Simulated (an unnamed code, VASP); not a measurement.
Se in VASP and in the unnamed code

```
Se
1.0
     6.06459    0.00000    0.00000
    -3.03230    5.25209    0.00000
     0.00000    0.00000    5.06615
Se
6
Direct
  0.00000 0.00000 0.00000
  0.50000 0.00000 0.50000
  0.50000 0.50000 0.50000
  0.00000 0.50000 0.50000
  0.33333 0.66667 0.00000
  0.66667 0.33333 0.00000
```

Alike in both runs: task single point; functional PBE; k mesh 3 × 3 × 4; occupations gaussian, width 0.1 eV; no spin polarisation.

```csv
,VASP,unnamed code
version,VASP 6.6.1,unnamed code
potentials or method,"VASP PAW PBE potentials, release 64 (Se), cutoff 500 eV","scalar-relativistic, plane waves, PAW"
valence electrons in the cell,36,96
```

The unnamed code gave:

| Item | Value |
| --- | --- |
| gap on the k mesh at the Fermi level (eV) | none |
| pressure (GPa) | -6.9 |
| traceless stress, the component that is largest in VASP (GPa) | -3.01 |

**Question.** What did VASP give for the same quantities?

**Answer.** gap on the k mesh at the Fermi level (eV): none; pressure (GPa): -7.0; traceless stress, the component that is largest in VASP (GPa): -3.01.

A gap of «none» marks a metal or a gap that the smearing closes. VASP's potentials hold 36 valence electrons a cell and the unnamed code's 96, so a difference there can come from the potentials and not from the codes.

The k mesh is coarse, so the values compare programs but aren't converged.

Time and hardware:

- unnamed code: 9.4 s of wall time on 1 thread of an Arm Neoverse N1, started by `dft run input.yaml --threads 1 --pin off --max-ram 2560MiB --backend cpu --events-out ev --progress --plain --runs-dir out`.

Each run was timed once on a shared host, so it is rough. A time includes anything else that the run computed. The unnamed code was a development build. These times show the scale of the cost.
